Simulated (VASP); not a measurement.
Set up this calculation in VASP 6.6.1, as the native input.

- Task: single point
- Functional: LDA
- Potentials or basis: VASP PAW LDA potentials, release 64 (Mg, S)
- Cutoff: 600 eV
- k mesh: 8 × 8 × 6
- Occupations: gaussian, width 0.02 eV
- Spin: no spin polarisation
- Dipole correction: no
- Further INCAR settings: ALGO = Normal; EDIFF = 1e-06; NBANDS = 16

The structure of MgS lies in POSCAR:

```
MgS
1.0
    3.8425286630      0.0000000000      0.0000000000
    0.0000000000      3.8425286630      0.0000000000
    0.0000000000      0.0000000000      4.9845087012
Mg S
2 2
Direct
    0.0000000000      0.0000000000      0.0000000000
    0.5000000000      0.5000000000      0.5000000000
    0.5000000000      0.5000000000      0.0000000000
    0.0000000000      0.0000000000      0.5000000000
```

One way to write it, as run:

INCAR

```
PREC     = Accurate       # precision mode
ENCUT    = 600            # plane-wave cutoff, eV
EDIFF    = 1E-6           # SCF threshold, eV
ISMEAR   = 0              # smearing method
SIGMA    = 0.02           # smearing width, eV
LREAL    = False          # projectors in reciprocal space
LASPH    = True           # aspherical terms in the spheres
NELM     = 120            # most SCF steps
ALGO     = Normal         # electronic algorithm
ISIF     = 2              # what is computed and relaxed
LWAVE    = False          # write WAVECAR
LCHARG   = False          # write CHGCAR
NBANDS   = 16             # bands
GGA_COMPAT= False
```

KPOINTS

```
Automatic mesh
0
Gamma
  8 8 6
```

Potentials or basis: VASP PAW LDA potentials, release 64 (Mg, S).

Run with:

```sh
$ cat potpaw_LDA.64/Mg/POTCAR potpaw_LDA.64/S/POTCAR > POTCAR
$ mpirun -np 1 vasp_std > vasp.out
```

Results of the run:

- Pressure: -5.5 GPa
- Band gap on the k mesh: 2.16 eV

Caveat: the stress differs along the axes, from -8 to -1 GPa.

Wall time 48 s on 1 thread of Intel(R) Xeon(R) Processor (Emerald Rapids) (shared host), peak memory 0.22 GiB.
